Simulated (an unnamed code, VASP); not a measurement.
Na3Rh: VASP beside the unnamed code

```
Na Rh
1.0
     7.85165    0.00000    0.00000
    -3.92582    6.79972    0.00000
     0.00000    0.00000    2.79619
Na Rh
3 1
Direct
  0.81541 0.18459 0.00000
  0.81541 0.63083 0.00000
  0.36917 0.18459 0.00000
  0.00000 0.00000 0.50000
```

Alike in both runs: task relaxation of cell and atoms; functional PBE; k mesh 3 × 3 × 6; occupations gaussian, width 0.1 eV; no spin polarisation.

|  | VASP | unnamed code |
| --- | --- | --- |
| version | VASP 6.6.1 | unnamed code |
| potentials or method | VASP PAW PBE potentials, release 64 (Na_sv, Rh_sv_GW) | scalar-relativistic, plane waves, PAW |
| plane-wave cutoff (eV) | 970 | 420 |
| valence electrons in the cell | 44 | 44 |

VASP gave:

```
gap on the k mesh at the Fermi level, each at its own relaxed structure (eV)  : none
relaxed volume (Å³/atom)                                                      : 37.26
relaxed length of the cell vector where the two differ most in proportion (Å) : 7.716
```

**Question.** Which values does the unnamed code return?

**Answer.** gap on the k mesh at the Fermi level, each at its own relaxed structure (eV): none; relaxed volume (Å³/atom): 39.16; relaxed length of the cell vector where the two differ most in proportion (Å): 7.879.

A gap of «none» marks a metal or a gap that the smearing closes. One of these differences is far larger than is usual between the two programs; its cause wasn't traced.

The k mesh is coarse, so the values compare programs but aren't converged.

Cost of the runs:

- unnamed code: 22 s of wall time on 1 thread of an Intel Xeon at 2.7 GHz, started by `dft run input.yaml --threads 1 --pin off --max-ram 2560MiB --backend cpu --events-out ev --progress --plain --runs-dir out`.

Each run was timed once on a shared host, so it is rough. The unnamed code's time covers its whole relaxation, of 5 steps. The unnamed code was a development build.
